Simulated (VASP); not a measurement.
LiV:

```xyz
2
Lattice="3.2700 0.0000 0.0000 0.0000 3.2700 0.0000 0.0000 0.0000 3.2700" Properties=species:S:1:pos:R:3 pbc="T T T"
V     0.0000    0.0000    0.0000
Li    1.6350    1.6350    1.6350
```

- Program: VASP 6.6.1
- Task: relaxation of cell and atoms
- Functional: PBEsol
- Potentials or basis: VASP PAW PBE potentials, release 64 (V_sv, Li_sv)
- Cutoff: 750 eV
- k mesh: 7 × 7 × 7
- Occupations: gaussian, width 0.05 eV
- Spin: collinear spin, ferromagnetic start
- Starting moments: [1.5, 0.0] μB

At the start: pressure -14.2 GPa; volume 17.48 Å³/atom.

Question: Where does the relaxation end?

Answer: Over 4 steps the energy falls by 280.6 meV/atom and the volume is 12.64 Å³/atom (-27.7 %); space group Pm-3m (No. 221, to 0.1 Å) before and after; moment 0.00 μB per cell.

The path:
```csv
step,energy change (eV),largest force (eV/Å),pressure (GPa),volume (Å³)
1,0.0000,0.0000,-14.25,34.97
2,-0.5114,0.0000,-6.25,27.67
3,-0.5603,0.0000,-0.96,25.61
4,-0.5612,0.0000,0.11,25.28
```

Final structure:
```yaml
crystal:
  lattice:
    - [2.93492, 0.00000, 0.00000]
    - [0.00000, 2.93492, 0.00000]
    - [0.00000, 0.00000, 2.93492]
  atoms:
    - { symbol: V, position: [0.00000, 0.00000, 0.00000] }
    - { symbol: Li, position: [0.50000, 0.50000, 0.50000] }
```

Caveat: the volume moved by over 15 % at a fixed basis, so the end points are rough; the moments typed at the start vanished in this run; the PAW data sets were made with another functional, which shifts forces and pressure a little.

Time and hardware: the PBEsol cell relaxation behind this (2 atoms in its input) took 1.9 min (wall time) on one MPI rank of Intel Xeon (Emerald Rapids). Launch command: `mpirun -np 1 vasp_std > vasp.out`. The host was shared with other jobs, which can slow a run.
